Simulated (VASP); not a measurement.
# CdSe (P6_3mc) in VASP: a series of runs

The runs below take CdSe through single point, with r2SCAN, BLYP.

Program: VASP 6.6.1. These are calculated values, not measurements. Logs are shortened: lines on timing, memory, paths and dates and some standing lists are left out, and cuts for length are marked.

## 1. The cell of the first run

Symmetry: P6_3mc, No. 186, hexagonal system. Conventional cell: a = 4.300 Å, b = 4.300 Å, c = 7.020 Å, α = 90.00°, β = 90.00°, γ = 120.00°. Cd (site symmetry 3m) has 4 Se at 2.61 to 2.70 Å within 3.4 Å. Within 3.4 Å of Se (site symmetry 3m) lie 4 Cd at 2.61 to 2.70 Å.

## 2. Single point, r2SCAN

Input file POSCAR:

```
CdSe
1.0
    4.3000000000      0.0000000000      0.0000000000
   -2.1500000000      3.7239092363      0.0000000000
    0.0000000000      0.0000000000      7.0200000000
Cd Se
2 2
Direct
    0.3333333333      0.6666666667      0.0000000000
    0.6666666667      0.3333333333      0.5000000000
    0.3333333333      0.6666666667      0.3850000000
    0.6666666667      0.3333333333      0.8850000000
```

Input file INCAR.step1:

```
SYSTEM = CdSe
PREC = Accurate ; ENCUT = 550
ISMEAR = 1 ; SIGMA = 0.1
LREAL = .False. ; LASPH = .True.
NELM = 120 ; NBANDS = 26
GGA = PE ; ALGO = Normal
EDIFF = 1E-5 ; LWAVE = .True.
LCHARG = .False. ; GGA_COMPAT = .False.
```

Input file INCAR.step2:

```
SYSTEM = CdSe
PREC = Accurate ; ENCUT = 550
EDIFF = 1E-6 ; ISMEAR = 1
SIGMA = 0.1 ; LREAL = .False.
LASPH = .True. ; NELM = 120
ALGO = Normal ; ISIF = 2
LWAVE = .False. ; LCHARG = .False.
METAGGA = R2SCAN ; LMIXTAU = .True.
NBANDS = 26 ; ISTART = 1
GGA_COMPAT = .False.
```

Input file KPOINTS:

```
regular mesh
0
Gamma
  6 6 4
  0 0 0
```

Potentials or basis: VASP PAW PBE potentials, release 64 (Cd, Se).

Run with:

```sh
$ cat potpaw_PBE.64/Cd/POTCAR potpaw_PBE.64/Se/POTCAR > POTCAR
$ cp INCAR.step1 INCAR
$ mpirun -np 1 vasp_std > vasp.out
$ cp INCAR.step2 INCAR
$ mpirun -np 1 vasp_std > vasp.out
```

OUTCAR:

```text
SYSTEM = CdSe
   PREC = Accurate
   ENCUT = 550
   EDIFF = 1E-6
   ISMEAR = 1
   LREAL = .False.
   LASPH = .True.
   NELM = 120
   ISIF = 2
   METAGGA = R2SCAN
   ISTART = 1

 ion  position               nearest neighbor table
   1  0.333  0.667  0.000-   4 2.61   4 2.61   4 2.61   3 2.70
   2  0.667  0.333  0.500-   3 2.61   3 2.61   3 2.61   4 2.70
   3  0.333  0.667  0.385-   2 2.61   2 2.61   2 2.61   1 2.70
   4  0.667  0.333  0.885-   1 2.61   1 2.61   1 2.61   2 2.70

  LATTYP: Found a hexagonal cell.
 ALAT       =     4.3000000000
 C/A-ratio  =     1.6325581395

  Lattice vectors:

 A1 = (   4.3000000000,   0.0000000000,   0.0000000000)
 A2 = (  -2.1500000000,   3.7239092363,   0.0000000000)
 A3 = (   0.0000000000,   0.0000000000,   7.0200000000)

Analysis of symmetry for initial positions (statically):
=====================================================================
 Subroutine PRICEL returns:
 Original cell was already a primitive cell.

 Routine SETGRP: Setting up the symmetry group for a
 hexagonal supercell.

 Subroutine GETGRP returns: Found 12 space group operations
 (whereof  6 operations were pure point group operations)
 out of a pool of 24 trial point group operations.

The static configuration has the point symmetry C_3v.
 The point group associated with its full space group is C_6v.

Analysis of symmetry for dynamics (positions and initial velocities):
=====================================================================
 Subroutine PRICEL returns:
 Original cell was already a primitive cell.

 Routine SETGRP: Setting up the symmetry group for a
 hexagonal supercell.

 Subroutine GETGRP returns: Found 12 space group operations
 (whereof  6 operations were pure point group operations)
 out of a pool of 24 trial point group operations.

The dynamic configuration has the point symmetry C_3v.
 The point group associated with its full space group is C_6v.

 Subroutine INISYM returns: Found 12 space group operations
 (whereof  6 operations are pure point group operations),
 and found     1 'primitive' translations

----------------------------------------------------------------------------------------

                                     Primitive cell

  volume of cell :     112.4099

  direct lattice vectors                    reciprocal lattice vectors
     4.300000000  0.000000000  0.000000000     0.232558140  0.134267504  0.000000000
    -2.150000000  3.723909236  0.000000000     0.000000000  0.268535009  0.000000000
     0.000000000  0.000000000  7.020000000     0.000000000  0.000000000  0.142450142

  length of vectors
     4.300000000  4.300000000  7.020000000     0.268535009  0.268535009  0.142450142

  position of ions in fractional coordinates (direct lattice)
     0.333333333  0.666666667  0.000000000
     0.666666667  0.333333333  0.500000000
     0.333333333  0.666666667  0.385000000
     0.666666667  0.333333333  0.885000000

  ion indices of the primitive-cell ions
   primitive index   ion index
                 1           1
                 2           2
                 3           3
                 4           4

----------------------------------------------------------------------------------------

 KPOINTS: regular mesh

Automatic generation of k-mesh.
 Grid dimensions read from file:
 generate k-points for:    6    6    4

 Generating k-lattice:

  Cartesian coordinates                     Fractional coordinates (reciprocal lattice)
     0.038759690  0.022377917  0.000000000     0.166666667  0.000000000  0.000000000
     0.000000000  0.044755835  0.000000000     0.000000000  0.166666667  0.000000000
     0.000000000  0.000000000  0.035612536     0.000000000  0.000000000  0.250000000

  Length of vectors
     0.044755835  0.044755835  0.035612536

  Shift w.r.t. Gamma in fractional coordinates (k-lattice)
     0.000000000  0.000000000  0.000000000

 Subroutine IBZKPT returns following result:
 ===========================================

 Found     21 irreducible k-points:

 Following reciprocal coordinates:
            Coordinates               Weight
  0.000000  0.000000  0.000000      1.000000
  0.166667 -0.000000  0.000000      6.000000
  0.333333 -0.000000  0.000000      6.000000
  0.500000 -0.000000  0.000000      3.000000
  0.166667  0.166667  0.000000      6.000000
  0.333333  0.166667  0.000000     12.000000
[... 13 lines left out ...]
  0.333333  0.166667  0.500000     12.000000
  0.333333  0.333333  0.500000      2.000000
   k-points           NKPTS =     21   k-points in BZ     NKDIM =     21   number of bands    NBANDS=     26
   number of dos      NEDOS =    301   number of ions     NIONS =      4
   total plane-waves  NPLWV =  69984
   dimension x,y,z NGX =    36 NGY =   36 NGZ =   54
   dimension x,y,z NGXF=    72 NGYF=   72 NGZF=  108
   ions per type =               2   2
   NGX,Y,Z   is equivalent  to a cutoff of  13.92, 13.92, 12.79 a.u.
   NGXF,Y,Z  is equivalent  to a cutoff of  27.84, 27.84, 25.58 a.u.
 SYSTEM =  CdSe
   PREC   = accura    normal or accurate (medium, high low for compatibility)
   ISTART =      1    job   : 0-new  1-cont  2-samecut
   ICHARG =      0    charge: 1-file 2-atom 10-const
   ISPIN  =      1    spin polarized calculation?
   LNONCOLLINEAR =      F non collinear calculations
   LSORBIT =      F    spin-orbit coupling
   LASPH  =      T    aspherical Exc in radial PAW
   ENCUT  =  550.0 eV  40.42 Ry    6.36 a.u.   8.22  8.22 13.42*2*pi/ulx,y,z
   NELM   =    120;   NELMIN=  2; NELMDL=  0     # of ELM steps
   EDIFF  = 0.1E-05   stopping-criterion for ELM
   LREAL  =      F    real-space projection
   EDIFFG = 0.1E-04   stopping-criterion for IOM
   NSW    =      0    number of steps for IOM
   IBRION =     -1    ionic relax: 0-MD 1-quasi-New 2-CG
   NFREE  =      0    steps in history (QN), initial steepest desc. (CG)
   ISIF   =      2    stress and relaxation
   ISYM   =      2    0-nonsym 1-usesym 2-fastsym
   POTIM  = 0.5000    time-step for ionic-motion
   TEBEG  =    0.0;   TEEND  =   0.0 temperature during run
   PSTRESS=    0.0 pullay stress
   NELECT =      36.0000    total number of electrons
   NUPDOWN=      -1.0000    fix difference up-down
   EMIN   =  10.00;   EMAX   =-10.00  energy-range for DOS
   EFERMI =   0.00;   METHOD = LEGACY
   ISMEAR =     1;   SIGMA  =   0.10  broadening in eV -4-tet -1-fermi 0-gaus
   EFERMI_NEDOS =   21; number of points for ismear=-14 and -15
   IALGO  =     38    algorithm
   IMIX   =      4    mixing-type and parameters
     AMIX     =   0.40;   BMIX     =  1.00
     AMIX_MAG =   1.60;   BMIX_MAG =  1.00
  volume/ion in A,a.u.               =      28.10       189.64
  Fermi-wavevector in a.u.,A,eV,Ry     =   1.120059  2.116604 17.068937  1.254531
  Thomas-Fermi vector in A             =   2.256702
   LORBIT       =      0    0 simple, 1 ext, 2 COOP (PROOUT), +10 PAW based schemes
   METAGGA = R2SCAN    functional components
   LHFCALC =     F    Hartree Fock is set to
   AEXX    =    0.0000 exact exchange contribution
   IVDW    =     0    specifies the selected vdW correction
   LEPSILON=     F    determine dielectric tensor
   LRPA    =     F    only Hartree local field effects (RPA)
 non-spin polarized calculation
 Methfessel and Paxton  Order N= 1 SIGMA  =   0.10
  energy-cutoff  :      550.00
  volume of cell :      112.41
 maximum number of plane-waves:      3309
 NGX is ok and might be reduce to    36

 number of electron      35.9999996 magnetization

 Free energy of the ion-electron system (eV)
  ---------------------------------------------------
  ext. energy  EPLUGINS =         0.00000000
  ---------------------------------------------------
  free energy    TOTEN  =       -71.79109299 eV

  energy without entropy =      -71.79131121  energy(sigma->0) =      -71.79116573

 E-fermi :   0.7142     XC(G=0):  -9.4235

 val. band max:        0.6400354281   @ k =   0.0000   0.0000   0.0000
 cond. band min:       1.8271406848   @ k =   0.0000   0.0000   0.0000
 fundamental gap:      1.1871052567
 Fermi energy:         0.7141769860

 k-point     1 :       0.0000    0.0000    0.0000
  band No.  band energies     occupation
      1     -12.3824      2.00000
      2     -12.0086      2.00000
      3      -7.5284      2.00000
      4      -7.5284      2.00000
      5      -7.4676      2.00000
      6      -7.4676      2.00000
[... 18 lines left out ...]
     25       8.1859      0.00000
     26       8.8104      0.00000

 k-point     2 :       0.1667   -0.0000    0.0000
  band No.  band energies     occupation
      1     -12.2964      2.00000
      2     -11.9677      2.00000
      3      -7.4923      2.00000
      4      -7.4765      2.00000
      5      -7.4248      2.00000
      6      -7.4215      2.00000
[... 18 lines left out ...]
     25       8.2960      0.00000
     26       8.8600      0.00000

 k-point     3 :       0.3333   -0.0000    0.0000
  band No.  band energies     occupation
      1     -12.1096      2.00000
      2     -11.8976      2.00000
      3      -7.4302      2.00000
      4      -7.4209      2.00000
      5      -7.3291      2.00000
      6      -7.2958      2.00000
[... 18 lines left out ...]
     25       8.9733      0.00000
     26       9.5139      0.00000

 k-point     4 :       0.5000   -0.0000    0.0000
  band No.  band energies     occupation
      1     -11.9984      2.00000
      2     -11.8792      2.00000
      3      -7.4069      2.00000
      4      -7.4068      2.00000
      5      -7.2847      2.00000
      6      -7.2255      2.00000
[... 18 lines left out ...]
     25       9.0275      0.00000
     26      10.8657      0.00000

 k-point     5 :       0.1667    0.1667    0.0000
  band No.  band energies     occupation
      1     -12.1593      2.00000
      2     -11.9129      2.00000
      3      -7.4500      2.00000
      4      -7.4200      2.00000
      5      -7.3518      2.00000
      6      -7.3424      2.00000
[... 18 lines left out ...]
     25       9.0161      0.00000
     26       9.2952      0.00000

 k-point     6 :       0.3333    0.1667    0.0000
  band No.  band energies     occupation
      1     -12.0000      2.00000
      2     -11.8794      2.00000
      3      -7.4242      2.00000
      4      -7.3708      2.00000
      5      -7.2908      2.00000
      6      -7.2584      2.00000
[... 340 lines left out ...]
 k-point    18 :       0.5000   -0.0000    0.5000
  band No.  band energies     occupation
      1     -11.9318      2.00000
      2     -11.9318      2.00000
      3      -7.3695      2.00000
      4      -7.3695      2.00000
      5      -7.3427      2.00000
      6      -7.3427      2.00000
[... 18 lines left out ...]
     25       9.2725      0.00000
     26       9.2725      0.00000

 k-point    19 :       0.1667    0.1667    0.5000
  band No.  band energies     occupation
      1     -12.0309      2.00000
      2     -12.0309      2.00000
      3      -7.4094      2.00000
      4      -7.4094      2.00000
      5      -7.3772      2.00000
      6      -7.3772      2.00000
[... 18 lines left out ...]
     25       8.7643      0.00000
     26       8.7643      0.00000

 k-point    20 :       0.3333    0.1667    0.5000
  band No.  band energies     occupation
      1     -11.9327      2.00000
      2     -11.9327      2.00000
      3      -7.3595      2.00000
      4      -7.3595      2.00000
      5      -7.3390      2.00000
      6      -7.3390      2.00000
[... 18 lines left out ...]
     25       9.2003      0.00000
     26       9.2003      0.00000

 k-point    21 :       0.3333    0.3333    0.5000
  band No.  band energies     occupation
      1     -11.9007      2.00000
      2     -11.9007      2.00000
      3      -7.3389      2.00000
      4      -7.3389      2.00000
      5      -7.3267      2.00000
      6      -7.3267      2.00000
[... 18 lines left out ...]
     25      10.0973      0.00000
     26      10.1000      0.00000

------------------------ aborting loop because EDIFF is reached ----------------------------------------

  FORCE on cell =-STRESS in cart. coord.  units (eV):
  Direction    XX          YY          ZZ          XY          YZ          ZX
  --------------------------------------------------------------------------------------
  -------------------------------------------------------------------------------------
  Total        1.7810987      1.7810987      0.2906434      0.0000000      0.0000000      0.0000000
  in kB       25.3859796     25.3859796      4.1425369      0.0000000      0.0000000      0.0000000
  external PRESSURE =      18.3048320 kB  Pullay stress =       0.0000000 kB

 VOLUME and BASIS-vectors are now :
 -----------------------------------------------------------------------------
  energy-cutoff  :      550.00
  volume of cell :      112.41
      direct lattice vectors                 reciprocal lattice vectors
     4.300000000  0.000000000  0.000000000     0.232558140  0.134267504  0.000000000
    -2.150000000  3.723909236  0.000000000     0.000000000  0.268535009  0.000000000
     0.000000000  0.000000000  7.020000000     0.000000000  0.000000000  0.142450142

 POSITION                                       TOTAL-FORCE (eV/Angst)
 -----------------------------------------------------------------------------------
     -0.00000      2.48261      0.00000        -0.000000      0.000000      0.287397
      2.15000      1.24130      3.51000         0.000000     -0.000000      0.287397
     -0.00000      2.48261      2.70270         0.000000     -0.000000     -0.287397
      2.15000      1.24130      6.21270        -0.000000      0.000000     -0.287397
 -----------------------------------------------------------------------------------
    total drift:                               -0.000000     -0.000000      0.003205

  FREE ENERGIE OF THE ION-ELECTRON SYSTEM (eV)
  ---------------------------------------------------
  free  energy   TOTEN  =       -71.7910929939 eV

  energy  without entropy=      -71.7913112149  energy(sigma->0) =      -71.79116573
```

It took 4.4 min on 1 thread of Intel Xeon 8481C, shared host; peak memory 0.3 GiB.

Results:

- Free energy: -71.7911 eV
- Pressure: 1.8 GPa
- Largest force: 0.287 eV/Å
- Band gap on the k mesh: 1.19 eV

Forces on the atoms (eV/Å):
```
Cd   0.000  0.000  0.287
Cd   0.000  0.000  0.287
Se   0.000  0.000 -0.287
Se   0.000  0.000 -0.287
```

Caveat: the PAW data sets were made with another functional, which shifts forces and pressure a little.

[end of part 1 of 2]
